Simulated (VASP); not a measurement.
GaN: single point with PBE+D3(BJ)

System: GaN, a slab with vacuum.

```
CELL_PARAMETERS angstrom
3.23341 0.00000 0.00000
-1.61670 2.80021 0.00000
0.00000 0.00000 22.78000
ATOMIC_POSITIONS crystal
Ga 0.33333 0.66667 0.33946
N 0.66667 0.33333 0.33963
```

```yaml
Program: VASP 6.6.1
Task: single point
Functional: PBE
Dispersion: D3(BJ)
Potentials_or_basis: VASP PAW PBE potentials, release 64 (Ga_d, N)
Cutoff: 520 eV
k_mesh: 12 × 12 × 1
Occupations: gaussian, width 0.04 eV
Spin: no spin polarisation
```

- Largest force: 0.014 eV/Å
- Band gap on the k mesh: 2.04 eV (least direct gap 2.39 eV)
- Dispersion energy per atom: -0.087 eV

Forces on the atoms (eV/Å):
```
Ga   0.000  0.000  0.014
N    0.000  0.000 -0.014
```

Levels at points of the mesh, in eV from the valence-band top:
```tsv
k point	band 7	band 8	band 9	band 10	band 11	band 12
(0.00, 0.00, 0.00)	-2.51	-0.36	-0.36	2.04	4.77	5.10
(0.50, 0.00, 0.00)	-6.04	-2.08	-0.33	4.71	5.08	8.17
```

Run time: 110 s on 1 thread of AMD EPYC 7R43 64-Core Processor (Zen 3), with other jobs on the host, peak memory 0.28 GiB.
